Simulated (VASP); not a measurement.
Set up this calculation in VASP 6.6.1, as the native input.

* Task: single point
* Functional: PBE
* Potentials or basis: VASP PAW PBE potentials, release 64 (Ge_d)
* Cutoff: 520 eV
* k mesh: 4 × 4 × 4
* Occupations: gaussian, width 0.1 eV
* Spin: no spin polarisation
* Dipole correction: no
* Further INCAR settings: ALGO = Fast; EDIFF = 1e-06; NBANDS = 66

The structure of Ge lies in POSCAR:

```
Ge
1.0
    5.4212405167      0.0000000000      0.0000000000
    0.0000000000      5.4212405167      0.0000000000
    0.0000000000      0.0000000000      5.4212405167
Ge
8
Direct
    0.5000000000      0.5000000000      0.5000000000
    0.0000000000      0.0000000000      0.0000000000
    0.2500000000      0.0000000000      0.5000000000
    0.5000000000      0.2500000000      0.0000000000
    0.5000000000      0.7500000000      0.0000000000
    0.7500000000      0.0000000000      0.5000000000
    0.0000000000      0.5000000000      0.7500000000
    0.0000000000      0.5000000000      0.2500000000
```

The input as run:

INCAR

```
PREC     = Accurate       # precision mode
ENCUT    = 520            # plane-wave cutoff, eV
EDIFF    = 1E-6           # SCF threshold, eV
ISMEAR   = 0              # smearing method
SIGMA    = 0.1            # smearing width, eV
LREAL    = F              # projectors in reciprocal space
LASPH    = T              # aspherical terms in the spheres
NELM     = 80             # most SCF steps
ALGO     = Fast           # electronic algorithm
ISIF     = 2              # what is computed and relaxed
LWAVE    = F              # write WAVECAR
LCHARG   = T              # write CHGCAR
GGA      = PE             # functional
LELF     = T              # ELF
LVHAR    = T            
NBANDS   = 66             # bands
```

KPOINTS

```
Automatic mesh
0
Gamma
  4 4 4
```

Potentials or basis: VASP PAW PBE potentials, release 64 (Ge_d).

Launch:

```console
$ cat potpaw_PBE.64/Ge_d/POTCAR > POTCAR
$ mpirun -np 1 vasp_std > vasp.out
```

Results of the run:

- Pressure: 0.1 GPa
- Band gap on the k mesh: zero (bands 56 and 57 overlap by 1.55 eV)

Wall time 2.9 min on 1 thread of Oxide Virtual Turin-like Processor (shared host), peak memory 0.23 GiB.
